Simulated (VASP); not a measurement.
Here is a VASP 6.6.1 calculation.

The input INCAR:

```
  ALGO = Normal
  EDIFF = 1E-6
  ENCUT = 400
  GGA = PE
  GGA_COMPAT = F
  ISIF = 2
  ISMEAR = 0
  LASPH = T
  LCHARG = F
  LREAL = F
  LWAVE = F
  NBANDS = 11
  NELM = 120
  PREC = Accurate
  SIGMA = 0.1
```

File KPOINTS:

```
k-points
0
Gamma
  8 8 8
```

POSCAR

```
Ba
1.0
    4.0785133400      0.0000000000      0.0000000000
    0.0000000000      4.0785133400      0.0000000000
    0.0000000000      0.0000000000      4.0785133400
Ba
1
Direct
    0.0000000000      0.0000000000      0.0000000000
```

Potentials or basis: VASP PAW PBE potentials, release 64 (Ba_sv).

Command:

```console
$ cat potpaw_PBE.64/Ba_sv/POTCAR > POTCAR
$ mpirun -np 1 vasp_std > vasp.out
```

Problem. Estimate the band gap on the k mesh.

Solution. Zero (bands 5 and 6 overlap by 0.05 eV).

Problem. Estimate the pressure.

Solution. -0.6 GPa.

Caveat: spin-orbit coupling is left out, which moves the levels of the heavy elements.

The PBE single point behind this took 19 s of wall time on one MPI rank of Intel Xeon 8259CL. The host was shared with other jobs.
